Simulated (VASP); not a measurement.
Bi3S5:

```
CELL_PARAMETERS angstrom
7.69168 0.00000 0.00000
-3.84584 6.66119 0.00000
0.00000 0.00000 4.27392
ATOMIC_POSITIONS crystal
Bi 0.64530 0.00000 0.50000
Bi 0.00000 0.64530 0.50000
Bi 0.35470 0.35470 0.50000
S 0.22931 0.00000 0.00000
S 0.00000 0.22931 0.00000
S 0.77069 0.77069 0.00000
S 0.33333 0.66667 0.00000
S 0.66667 0.33333 0.00000
```

The cell was generated, and may not be a known phase.

| Item | Value |
| --- | --- |
| Program | VASP 6.6.1 |
| Task | relaxation of cell and atoms |
| Functional | PBE |
| Potentials or basis | VASP PAW PBE potentials, release 64 (Bi_d, S) |
| Cutoff | 600 eV |
| k mesh | 3 × 3 × 4 |
| Occupations | gaussian, width 0.1 eV |
| Spin | no spin polarisation |

At the start: pressure -8.1 GPa; volume 27.37 Å³/atom.

**Question.** How do energy, volume and symmetry change on relaxing?

**Answer.** Over 13 steps the energy falls by 289.0 meV/atom and the volume is 23.19 Å³/atom (-15.3 %); space group P-62m (No. 189, to 0.1 Å) before and after.

The path:
```tsv
step	energy change (eV)	largest force (eV/Å)	pressure (GPa)	volume (Å³)
1	0.0000	0.4808	-8.13	218.98
2	-1.8258	0.2698	1.56	177.42
3	-1.8324	0.2898	2.29	175.74
4	-2.1129	0.2736	1.61	177.50
5	-2.1137	0.2756	1.60	177.60
6	-2.1535	0.3452	-0.68	183.55
7	-2.1536	0.3439	-0.62	183.38
8	-2.1849	0.2984	-0.52	183.44
9	-2.2523	0.1590	-0.13	183.63
10	-2.2467	0.1944	0.92	184.00
11	-2.2756	0.0882	0.28	183.79
12	-2.3020	0.0498	0.20	184.62
13	-2.3123	0.0275	0.11	185.51
```

Final structure:
```cif
data_structure
_symmetry_space_group_name_H-M 'P 1'
_symmetry_Int_Tables_number 1
_cell_length_a 7.7216
_cell_length_b 7.7216
_cell_length_c 3.5927
_cell_angle_alpha 90.000
_cell_angle_beta 90.000
_cell_angle_gamma 120.000
_cell_volume 185.51
loop_
_atom_site_label
_atom_site_type_symbol
_atom_site_fract_x
_atom_site_fract_y
_atom_site_fract_z
_atom_site_occupancy
Bi1 Bi 0.67750 0.00000 0.50000 1
Bi2 Bi 0.00000 0.67750 0.50000 1
Bi3 Bi 0.32250 0.32250 0.50000 1
S1 S 0.25179 0.00000 0.00000 1
S2 S 0.00000 0.25179 0.00000 1
S3 S 0.74821 0.74821 0.00000 1
S4 S 0.33333 0.66667 0.00000 1
S5 S 0.66667 0.33333 0.00000 1
```

Caveat: the k points lie up to 0.44 Å⁻¹ apart in the final cell, too coarse for converged energies and pressures of a metal; the volume moved by over 15 % at a fixed basis, so the end points are rough; an odd number of electrons without spin polarisation forces a metal; a magnetic or distorted state may lie lower.

Run time: the PBE cell relaxation behind this (8 atoms in its input) took 37 min of wall time on one MPI rank of Intel Xeon 8259CL. Launch command: `mpirun -np 1 vasp_std > vasp.out`. The host was shared with other jobs.
